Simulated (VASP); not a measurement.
Set up this calculation in VASP 6.6.1, as the native input.

| Quantity | Value |
| --- | --- |
| Task | single point |
| Functional | r2SCAN |
| Potentials or basis | VASP PAW PBE potentials, release 64 (Ti_sv) |
| Cutoff | 520 eV |
| k mesh | 20 × 20 × 20 |
| Occupations | gaussian, width 0.15 eV |
| Spin | no spin polarisation |
| Dipole correction | no |
| Further INCAR settings | ALGO = Normal; EDIFF = 1e-07; NBANDS = 12 |

Ti:

```
CELL_PARAMETERS angstrom
0.00000 1.97925 1.92850
1.97925 0.00000 1.92850
1.97925 1.97925 0.00000
ATOMIC_POSITIONS crystal
Ti 0.00000 0.00000 0.00000
```

This cell differs from its parent crystal: strain -0.025 along x and y, -0.050 along z.

These files were run (other wordings do the same):

POSCAR

```
Ti
1.0
    0.0000000000      1.9792500000      1.9285000000
    1.9792500000      0.0000000000      1.9285000000
    1.9792500000      1.9792500000      0.0000000000
Ti
1
Direct
    0.0000000000      0.0000000000      0.0000000000
```

INCAR.step1

```
PREC = Accurate
ENCUT = 520
ISMEAR = 0
SIGMA = 0.15
LREAL = F
LASPH = T
NELM = 60
NBANDS = 12
GGA = PE
ALGO = Normal
EDIFF = 1E-4
LWAVE = T
LCHARG = F
```

INCAR.step2

```
PREC = Accurate
ENCUT = 520
EDIFF = 1E-7
ISMEAR = 0
SIGMA = 0.15
LREAL = F
LASPH = T
NELM = 60
ALGO = Normal
ISIF = 2
LWAVE = F
LCHARG = F
METAGGA = R2SCAN
LMIXTAU = T
NBANDS = 12
ISTART = 1
```

KPOINTS

```
regular mesh
0
Gamma
  20 20 20
```

Potentials or basis: VASP PAW PBE potentials, release 64 (Ti_sv).

Run with:

```bash
$ cat potpaw_PBE.64/Ti_sv/POTCAR > POTCAR
$ cp INCAR.step1 INCAR
$ mpirun -np 1 vasp_std > vasp.out
$ cp INCAR.step2 INCAR
$ mpirun -np 1 vasp_std > vasp.out
```

Results of the run:

* Pressure: 19.9 GPa
* Band gap on the k mesh: zero (bands 6 and 7 overlap by 1.60 eV)

Caveat: the cell differs from its parent crystal (strain -0.025 along x and y, -0.050 along z); the cell stands under pressure; the PAW data sets were made with another functional, which shifts forces and pressure a little.

It took 7.8 min on 1 thread of Intel(R) Xeon(R) Platinum 8375C CPU @ 2.90GHz (Ice Lake) (shared host), peak memory 0.23 GiB.
